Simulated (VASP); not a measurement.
Set up this calculation in VASP 6.6.1, as the native input.

* Task: single point
* Functional: PBE
* Potentials or basis: VASP PAW PBE potentials, release 64 (Ba_sv, As, Zn, F)
* Cutoff: 520 eV
* k mesh: 4 × 4 × 2, shifted
* Occupations: fermi-dirac, width 0.1 eV
* Spin: collinear spin, zero start
* Starting moments: [0.0, 0.0, 0.0, 0.0, 0.0, 0.0, 0.0, 0.0] μB
* Dipole correction: no
* Further INCAR settings: ALGO = Normal; EDIFF = 1e-06; NBANDS = 48

The structure of BaZnAsF lies in POSCAR:

```
BaZnAsF
1.0
    4.2151250000      0.0049670000      0.0078980000
    0.0049670000      4.1954800000      0.0018030000
    0.0179710000      0.0041030000      9.5778030000
Ba As Zn F
2 2 2 2
Direct
    0.2849940000      0.2495550000      0.3266110000
    0.6975250000      0.7328760000      0.6761510000
    0.2313420000      0.7323650000      0.0122070000
    0.8026820000      0.6824430000      0.1244600000
    0.7531400000      0.2614330000      0.0105960000
    0.1948410000      0.1818150000      0.8671100000
    0.2677770000      0.8262980000      0.5307840000
    0.7763120000      0.3316670000      0.4939930000
```

The input as run:

INCAR

```
PREC = Accurate
ENCUT = 520
EDIFF = 1E-6
ISMEAR = -1
SIGMA = 0.1
LREAL = F
LASPH = T
NELM = 200
ALGO = Normal
ISIF = 2
LWAVE = F
LCHARG = F
ISPIN = 2
MAGMOM = 0 0 0 0 0 0 0 0
LORBIT = 11
GGA = PE
NBANDS = 48
GGA_COMPAT = F
```

KPOINTS

```
Automatic mesh
0
Gamma
  4 4 2
  0 0 0.5
```

Potentials or basis: VASP PAW PBE potentials, release 64 (Ba_sv, As, Zn, F).

Run with:

```bash
$ cat potpaw_PBE.64/Ba_sv/POTCAR potpaw_PBE.64/As/POTCAR potpaw_PBE.64/Zn/POTCAR potpaw_PBE.64/F/POTCAR > POTCAR
$ mpirun -np 1 vasp_std > vasp.out
```

Results of the run:

* Pressure: 14.9 GPa
* Largest force: 8.014 eV/Å
* Band gap on the k mesh: zero (filled and empty bands overlap)
* Net moment: 0.00 μB per cell
* Valence electrons inside the program's atomic spheres: Ba 7.89, 7.98; As 2.92, 3.03; Zn 11.01, 10.89; F 6.11, 6.10

Caveat: the k points lie up to 0.37 Å⁻¹ apart; semilocal functionals underestimate gaps, and a narrow one can read as zero; spin-orbit coupling is left out, which moves the levels of the heavy elements; forces of over 1 eV/Å act on the atoms, so gaps and moduli don't describe the material at rest.

Wall time 6.2 min on 1 thread of Intel Xeon 8481C, with other jobs on the host, peak memory 0.44 GiB.
